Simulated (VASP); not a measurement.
A run of VASP 6.6.1 is set up as follows.

The input INCAR:

```
SYSTEM = TlBr
PREC = Accurate
ENCUT = 500
EDIFF = 1E-6
ISMEAR = -1
SIGMA = 0.05
LREAL = .FALSE.
LASPH = .TRUE.
NELM = 120
ALGO = Normal
ISIF = 2
LWAVE = .FALSE.
LCHARG = .TRUE.
LELF = .TRUE.
LVHAR = .TRUE.
NBANDS = 17
GGA_COMPAT = .FALSE.
```

KPOINTS

```
regular mesh
0
G
  7 7 7
  0 0 0
```

Contents of POSCAR:

```
TlBr
1.0
    3.9262096223      0.0000000000      0.0000000000
    0.0000000000      3.9262096223      0.0000000000
    0.0000000000      0.0000000000      3.9262096223
Tl Br
1 1
Direct
    0.0000000000      0.0000000000      0.0000000000
    0.5000000000      0.5000000000      0.5000000000
```

Potentials or basis: VASP PAW LDA potentials, release 64 (Tl_d, Br).

Launch:

```sh
$ cat potpaw_LDA.64/Tl_d/POTCAR potpaw_LDA.64/Br/POTCAR > POTCAR
$ mpirun -np 1 vasp_std > vasp.out
```

Q: Estimate the band gap on the k mesh.

A: 2.07 eV.

Q: Predict the pressure.

A: -1.9 GPa.

Caveat: spin-orbit coupling is left out, which moves the levels of the heavy elements; an odd mesh through Γ misses points on the zone boundary, where band edges can lie.

Timing: the LDA single point behind this (2 atoms in its input) took 13 s (wall time) on one MPI rank of Intel Xeon 8259CL. The host was shared, so the time is rough.
